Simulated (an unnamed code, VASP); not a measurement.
One calculation of BN, two programs

Contents of POSCAR:

```
BN
1.0
    2.5001126000      0.0000000000      0.0000000000
   -1.2500563000      2.1651610300      0.0000000000
    0.0000000000      0.0000000000      6.8787829100
B N
2 2
Direct
    0.3333333300      0.6666666700      0.2500000000
    0.6666666700      0.3333333300      0.7500000000
    0.3333333300      0.6666666700      0.7500000000
    0.6666666700      0.3333333300      0.2500000000
```

File INCAR.step1:

```
SYSTEM = BN
  PREC = Accurate
  ENCUT = 660
  ISMEAR = -1
  SIGMA = 0.02
  LREAL = .FALSE.
  LASPH = .TRUE.
  NELM = 120
  NBANDS = 16
  GGA = PE
  ALGO = Normal
  EDIFF = 1E-5
  LWAVE = .TRUE.
  LCHARG = .FALSE.
  GGA_COMPAT = .FALSE.
```

Contents of INCAR.step2:

```
SYSTEM = BN
  PREC = Accurate
  ENCUT = 660
  EDIFF = 1E-6
  ISMEAR = -1
  SIGMA = 0.02
  LREAL = .FALSE.
  LASPH = .TRUE.
  NELM = 120
  ALGO = Normal
  ISIF = 2
  LWAVE = .FALSE.
  LCHARG = .TRUE.
  METAGGA = R2SCAN
  LMIXTAU = .TRUE.
  LELF = .TRUE.
  LVHAR = .TRUE.
  NBANDS = 16
  ISTART = 1
  GGA_COMPAT = .FALSE.
```

The input KPOINTS:

```
regular mesh
0
G
  12 12 4
  0 0 0
```

Input for the unnamed code:

```yaml
crystal:
  lattice:
    - [2.50011258, 0.0, 0.0]
    - [-1.25005629, 2.16516101, 0.0]
    - [0.0, 0.0, 6.87878198]
  atoms:
    - { symbol: B, position: [0.33333333, 0.66666667, 0.25] }
    - { symbol: B, position: [0.66666667, 0.33333333, 0.75] }
    - { symbol: "N", position: [0.33333333, 0.66666667, 0.75] }
    - { symbol: "N", position: [0.66666667, 0.33333333, 0.25] }
  symmetry: { tolerance: 0.0003 }
hamiltonian:
  xc: r2scan
  pseudopotentials: { kind: paw, paw: { folder: soft_1 } }
basis:
  ecutwfc: 500
magnetization:
  spin_polarized: false
scf:
  occupations: { method: fermi_dirac, width: 0.02 }
kpoints:
  mp_grid: { grid: [12, 12, 4], shift: [0, 0, 0] }
  band_path:
    path:
      - [0.0, 0.0, 0.0]
      - [0.5, 0.0, 0.0]
      - [0.33333333, 0.33333333, 0.0]
      - [0.0, 0.0, 0.0]
      - [0.0, 0.0, 0.5]
      - [0.5, 0.0, 0.5]
      - [0.33333333, 0.33333333, 0.5]
      - [0.0, 0.0, 0.5]
      - [0.5, 0.0, 0.5]
      - [0.5, 0.0, 0.0]
      - [0.33333333, 0.33333333, 0.5]
    npoints: 11
output:
  forces: true
  stress: true
  eigenvalues: true
  bader: true
  populations: true
  elf: true
  write_potential: true
  write_density: true
  volumetric_format: npy
  dos:
    e_range: [-12, 8]
    de: 0.05
    projected: { site_lists: { B: [B], "N": ["N"] } }
```

Alike in both runs: task single point; functional r2SCAN; k mesh 12 × 12 × 4; occupations fermi-dirac, width 0.02 eV; no spin polarisation.

|  | VASP | unnamed code |
| --- | --- | --- |
| version | VASP 6.6.1 | unnamed code |
| potentials or method | VASP PAW PBE potentials, release 64 (B, N) | PAW plane waves |
| plane-wave cutoff (eV) | 660 | 500 |
| valence electrons in the cell | 16 | 16 |

The unnamed code gave:

```
gap on the k mesh at the Fermi level (eV)                     : 4.89
pressure (GPa)                                                : 0.0
traceless stress, the component that is largest in VASP (GPa) : 0.03
```

Task: Which values does VASP return?

Result: gap on the k mesh at the Fermi level (eV): 4.93; pressure (GPa): 0.6; traceless stress, the component that is largest in VASP (GPa): -0.80.

VASP's potentials were made for PBE, not for r2SCAN. With one functional, cell and mesh, what is left measures potentials, basis and numerics.

Run times:

|  | unnamed code | VASP |
| --- | --- | --- |
| wall time | 33 s | not given |
| run on | 2 threads | 1 core |
| processor | Intel Xeon 6975P-C (Granite Rapids) | Intel Xeon 8259CL |
| launch command | `dft run input.yaml --threads 2 --pin off --max-ram 5120MiB --backend cpu --events-out ev --progress --plain --runs-dir out` | `mpirun -np 1 vasp_std > vasp.out` |

Each run was timed once on a host shared with other jobs, which can slow it. A time includes anything else that the run computed. The unnamed code was a development build.
